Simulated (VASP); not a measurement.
# GaP in VASP: single point with PBE

Aim: the single point of GaP with PBE.

Everything below comes from runs of VASP 6.6.1. Logs are shortened: lines on timing, memory, paths and dates and some standing lists are left out, and cuts for length are marked.

**1. The cell of the first run**

The cell holds a repeated cell, 18 atoms: a = 3.894 Å, b = 3.894 Å, c = 28.613 Å, α = 90.00°, β = 90.00°, γ = 120.00°.

**2. Single point, PBE**

File INCAR:

```
PREC = Accurate
ENCUT = 400
EDIFF = 1E-6
ISMEAR = 0
SIGMA = 0.03
LREAL = False
LASPH = True
NELM = 120
ALGO = Normal
ISIF = 2
LWAVE = False
LCHARG = False
GGA = PE
NBANDS = 96
GGA_COMPAT = False
```

File KPOINTS:

```
Automatic mesh
0
Gamma
  12 12 2
```

File POSCAR:

```
GaP
1.0
    3.8937583276     -0.0000000292      0.0000000000
   -1.9468791385      3.3720936425      0.0000000000
    0.0000000000      0.0000000000     28.6131668676
Ga P
9 9
Direct
    0.0000000000      0.0000000000     -0.0000000629
    0.3333333333      0.6666666667      0.1111110482
    0.6666666667      0.3333333333      0.2222221593
    0.0000000000      0.0000000000      0.3333332704
    0.3333333333      0.6666666667      0.4444443816
    0.6666666667      0.3333333333      0.5555554927
    0.0000000000      0.0000000000      0.6666666038
    0.3333333333      0.6666666667      0.7777777149
    0.6666666667      0.3333333333      0.8888888260
    0.0000000000      0.0000000000      0.0833332596
    0.3333333333      0.6666666667      0.1944443707
    0.6666666667      0.3333333333      0.3055554819
    0.0000000000      0.0000000000      0.4166665930
    0.3333333333      0.6666666667      0.5277777041
    0.6666666667      0.3333333333      0.6388888152
    0.0000000000      0.0000000000      0.7499999263
    0.3333333333      0.6666666667      0.8611110374
    0.6666666667      0.3333333333      0.9722221485
```

Potentials or basis: VASP PAW PBE potentials, release 64 (Ga_d, P).

The run is started by

```console
$ cat potpaw_PBE.64/Ga_d/POTCAR potpaw_PBE.64/P/POTCAR > POTCAR
$ mpirun -np 1 vasp_std > vasp.out
```

OUTCAR:

```text
PREC = Accurate
   ENCUT = 400
   EDIFF = 1E-6
   ISMEAR = 0
   LREAL = False
   LASPH = True
   NELM = 120
   ISIF = 2
   GGA = PE

 ion  position               nearest neighbor table
   1  0.000  0.000  1.000-  10 2.38  18 2.38  18 2.38  18 2.38
   2  0.333  0.667  0.111-  11 2.38  10 2.38  10 2.38  10 2.38
   3  0.667  0.333  0.222-  12 2.38  11 2.38  11 2.38  11 2.38
   4  0.000  0.000  0.333-  13 2.38  12 2.38  12 2.38  12 2.38
   5  0.333  0.667  0.444-  14 2.38  13 2.38  13 2.38  13 2.38
   6  0.667  0.333  0.556-  15 2.38  14 2.38  14 2.38  14 2.38
[... 10 lines left out ...]
  17  0.333  0.667  0.861-   8 2.38   9 2.38   9 2.38   9 2.38
  18  0.667  0.333  0.972-   9 2.38   1 2.38   1 2.38   1 2.38

  LATTYP: Found a hexagonal cell.
 ALAT       =     3.8937583276
 C/A-ratio  =     7.3484701567

  Lattice vectors:

 A1 = (   3.8937583276,  -0.0000000292,   0.0000000000)
 A2 = (  -1.9468791385,   3.3720936425,   0.0000000000)
 A3 = (   0.0000000000,   0.0000000000,  28.6131668676)

Analysis of symmetry for initial positions (statically):
=====================================================================
 Subroutine PRICEL returns following result:

  LATTYP: Found a face centered cubic cell.
 ALAT       =     5.5066062987

  Lattice vectors:

 A1 = (   1.9468791552,  -1.1240312238,   3.1792407627)
 A2 = (   0.0000000167,   2.2480624187,   3.1792407627)
 A3 = (  -1.9468791718,  -1.1240311949,   3.1792407627)

   9 primitive cells build up your supercell.

 Routine SETGRP: Setting up the symmetry group for a
 hexagonal supercell.

 Subroutine GETGRP returns: Found  6 space group operations
 (whereof  6 operations were pure point group operations)
 out of a pool of 24 trial point group operations.

The static configuration has the point symmetry C_3v.

Analysis of symmetry for dynamics (positions and initial velocities):
=====================================================================
 Subroutine PRICEL returns following result:

  LATTYP: Found a face centered cubic cell.
 ALAT       =     5.5066062987

  Lattice vectors:

 A1 = (   1.9468791552,  -1.1240312238,   3.1792407627)
 A2 = (   0.0000000167,   2.2480624187,   3.1792407627)
 A3 = (  -1.9468791718,  -1.1240311949,   3.1792407627)

   9 primitive cells build up your supercell.

 Routine SETGRP: Setting up the symmetry group for a
 hexagonal supercell.

 Subroutine GETGRP returns: Found  6 space group operations
 (whereof  6 operations were pure point group operations)
 out of a pool of 24 trial point group operations.

The dynamic configuration has the point symmetry C_3v.

 Subroutine INISYM returns: Found  6 space group operations
 (whereof  6 operations are pure point group operations),
 and found     9 'primitive' translations

----------------------------------------------------------------------------------------

                                     Primitive cell

  volume of cell :      41.7438

  direct lattice vectors                    reciprocal lattice vectors
     1.946879155 -1.124031224  3.179240763     0.256821280 -0.148275837  0.104846836
     0.000000017  2.248062419  3.179240763     0.000000002  0.296551671  0.104846836
    -1.946879172 -1.124031195  3.179240763    -0.256821282 -0.148275834  0.104846836

  length of vectors
     3.893758655  3.893758655  3.893758655     0.314540542  0.314540542  0.314540542

  position of ions in fractional coordinates (direct lattice)
     0.999999812  0.999999812  0.999999812
     0.249999779  0.249999779  0.249999779

  ion indices of the primitive-cell ions
   primitive index   ion index
                 1           1
                 2          10

----------------------------------------------------------------------------------------

 KPOINTS: Automatic mesh

Automatic generation of k-mesh.
 Grid dimensions read from file:
 generate k-points for:   12   12    2

 Generating k-lattice:

  Cartesian coordinates                     Fractional coordinates (reciprocal lattice)
     0.021401773  0.012356319  0.000000000     0.083333333  0.000000000  0.000000000
     0.000000000  0.024712639  0.000000000    -0.000000000  0.083333333  0.000000000
     0.000000000  0.000000000  0.017474473     0.000000000  0.000000000  0.500000000

  Length of vectors
     0.024712639  0.024712639  0.017474473

  Shift w.r.t. Gamma in fractional coordinates (k-lattice)
     0.000000000  0.000000000  0.000000000

 Subroutine IBZKPT returns following result:
 ===========================================

 Found     38 irreducible k-points:

 Following reciprocal coordinates:
            Coordinates               Weight
  0.000000  0.000000  0.000000      1.000000
  0.083333  0.000000  0.000000      6.000000
  0.166667  0.000000  0.000000      6.000000
  0.250000  0.000000  0.000000      6.000000
  0.333333  0.000000  0.000000      6.000000
  0.416667  0.000000  0.000000      6.000000
[... 16 lines left out ...]
  0.250000  0.000000  0.500000      6.000000
  0.333333  0.000000  0.500000      6.000000
 [... further k-points ...]
   k-points           NKPTS =     38   k-points in BZ     NKDIM =     38   number of bands    NBANDS=     96
   number of dos      NEDOS =    301   number of ions     NIONS =     18
   total plane-waves  NPLWV = 150528
   dimension x,y,z NGX =    28 NGY =   28 NGZ =  192
   dimension x,y,z NGXF=    56 NGYF=   56 NGZF=  384
   ions per type =               9   9
   NGX,Y,Z   is equivalent  to a cutoff of  11.95, 11.95, 11.16 a.u.
   NGXF,Y,Z  is equivalent  to a cutoff of  23.91, 23.91, 22.31 a.u.
 SYSTEM =  unknown system
   PREC   = accura    normal or accurate (medium, high low for compatibility)
   ISTART =      0    job   : 0-new  1-cont  2-samecut
   ICHARG =      2    charge: 1-file 2-atom 10-const
   ISPIN  =      1    spin polarized calculation?
   LNONCOLLINEAR =      F non collinear calculations
   LSORBIT =      F    spin-orbit coupling
   LASPH  =      T    aspherical Exc in radial PAW
   ENCUT  =  400.0 eV  29.40 Ry    5.42 a.u.   6.35  6.35 46.66*2*pi/ulx,y,z
   NELM   =    120;   NELMIN=  2; NELMDL= -5     # of ELM steps
   EDIFF  = 0.1E-05   stopping-criterion for ELM
   LREAL  =      F    real-space projection
[... 7 lines left out ...]
   TEBEG  =    0.0;   TEEND  =   0.0 temperature during run
   PSTRESS=    0.0 pullay stress
   NELECT =     162.0000    total number of electrons
   NUPDOWN=      -1.0000    fix difference up-down
   EMIN   =  10.00;   EMAX   =-10.00  energy-range for DOS
   EFERMI =   0.00;   METHOD = LEGACY
   ISMEAR =     0;   SIGMA  =   0.03  broadening in eV -4-tet -1-fermi 0-gaus
   EFERMI_NEDOS =   21; number of points for ismear=-14 and -15
   IALGO  =     38    algorithm
   IMIX   =      4    mixing-type and parameters
     AMIX     =   0.40;   BMIX     =  1.00
     AMIX_MAG =   1.60;   BMIX_MAG =  1.00
  volume/ion in A,a.u.               =      20.87       140.85
  Fermi-wavevector in a.u.,A,eV,Ry     =   1.236806  2.337225 20.812690  1.529690
  Thomas-Fermi vector in A             =   2.371399
   LORBIT       =      0    0 simple, 1 ext, 2 COOP (PROOUT), +10 PAW based schemes
   GGA     = PE    functional components
   LHFCALC =     F    Hartree Fock is set to
   AEXX    =    0.0000 exact exchange contribution
   IVDW    =     0    specifies the selected vdW correction
   LEPSILON=     F    determine dielectric tensor
   LRPA    =     F    only Hartree local field effects (RPA)
 non-spin polarized calculation
 Gauss-broadening in eV      SIGMA  =   0.03
  energy-cutoff  :      400.00
  volume of cell :      375.69
 maximum number of plane-waves:      6874
 NGX is ok and might be reduce to    28
   NGX = 13   NGY = 13   NGZ = 93

 number of electron     162.0000001 magnetization

 Free energy of the ion-electron system (eV)
  ---------------------------------------------------
  ext. energy  EPLUGINS =         0.00000000
  ---------------------------------------------------
  free energy    TOTEN  =       -82.14234489 eV

  energy without entropy =      -82.14234489  energy(sigma->0) =      -82.14234489

 E-fermi :   4.5265     XC(G=0):  -9.6943

 val. band max:        4.3422123587   @ k =   0.0000   0.0000   0.0000
 cond. band min:       5.9155257217   @ k =   0.0000   0.0000   0.0000
 fundamental gap:      1.5733133629
 Fermi energy:         4.5264570445

 k-point     1 :       0.0000    0.0000    0.0000
  band No.  band energies     occupation
      1     -10.2266      2.00000
      2     -10.2266      2.00000
      3     -10.2122      2.00000
      4     -10.2122      2.00000
      5     -10.1885      2.00000
      6     -10.1885      2.00000
[... 85 lines left out ...]
     92       8.2394      0.00000
     93       8.2397      0.00000

 k-point     2 :       0.0833    0.0000    0.0000
  band No.  band energies     occupation
      1     -10.2277      2.00000
      2     -10.2274      2.00000
      3     -10.2149      2.00000
      4     -10.2140      2.00000
      5     -10.1937      2.00000
      6     -10.1923      2.00000
[... 2101 lines left out ...]
     92       7.9951      0.00000
     93       8.1498      0.00000

 k-point    24 :       0.3333    0.0000    0.5000
  band No.  band energies     occupation
      1     -10.2505      2.00000
      2     -10.2467      2.00000
      3     -10.2450      2.00000
      4     -10.2352      2.00000
      5     -10.2330      2.00000
      6     -10.2253      2.00000
[... 85 lines left out ...]
     92       7.6099      0.00000
     93       7.8686      0.00000

 [... further k-points ...]

 [bands above 93 left out]

------------------------ aborting loop because EDIFF is reached ----------------------------------------

  FORCE on cell =-STRESS in cart. coord.  units (eV):
  Direction    XX          YY          ZZ          XY          YZ          ZX
  --------------------------------------------------------------------------------------
  -------------------------------------------------------------------------------------
  Total       -0.6195433     -0.6195433     -0.6207398     -0.0000000     -0.0000000     -0.0000000
  in kB       -2.6420905     -2.6420905     -2.6471930     -0.0000000     -0.0000000     -0.0000000
  external PRESSURE =      -2.6437913 kB  Pullay stress =       0.0000000 kB

 VOLUME and BASIS-vectors are now :
 -----------------------------------------------------------------------------
  energy-cutoff  :      400.00
  volume of cell :      375.69
      direct lattice vectors                 reciprocal lattice vectors
     3.893758328 -0.000000029  0.000000000     0.256821282  0.148275834  0.000000000
    -1.946879138  3.372093642  0.000000000     0.000000002  0.296551671  0.000000000
     0.000000000  0.000000000 28.613166868     0.000000000  0.000000000  0.034948945

 POSITION                                       TOTAL-FORCE (eV/Angst)
 -----------------------------------------------------------------------------------
      0.00000      0.00000     28.61317        -0.000000     -0.000000     -0.000067
      0.00000      2.24806      3.17924        -0.000000     -0.000000     -0.000067
      1.94688      1.12403      6.35848        -0.000000     -0.000000     -0.000067
      0.00000      0.00000      9.53772        -0.000000      0.000000     -0.000067
      0.00000      2.24806     12.71696        -0.000000      0.000000     -0.000067
      1.94688      1.12403     15.89620        -0.000000     -0.000000     -0.000067
[... 10 lines left out ...]
      0.00000      2.24806     24.63911         0.000000      0.000000      0.000067
      1.94688      1.12403     27.81835         0.000000      0.000000      0.000067
 -----------------------------------------------------------------------------------
    total drift:                               -0.000006      0.000002     -0.000350

  FREE ENERGIE OF THE ION-ELECTRON SYSTEM (eV)
  ---------------------------------------------------
  free  energy   TOTEN  =       -82.1423448859 eV

  energy  without entropy=      -82.1423448859  energy(sigma->0) =      -82.14234489
```

Wall time 43 min (1 thread of Intel Xeon 8259CL, shared host); peak memory 0.8 GiB.

Results:

| Quantity | Value |
| --- | --- |
| Free energy | -82.1423 eV |
| Pressure | -0.3 GPa |
| Band gap on the k mesh | 1.57 eV |
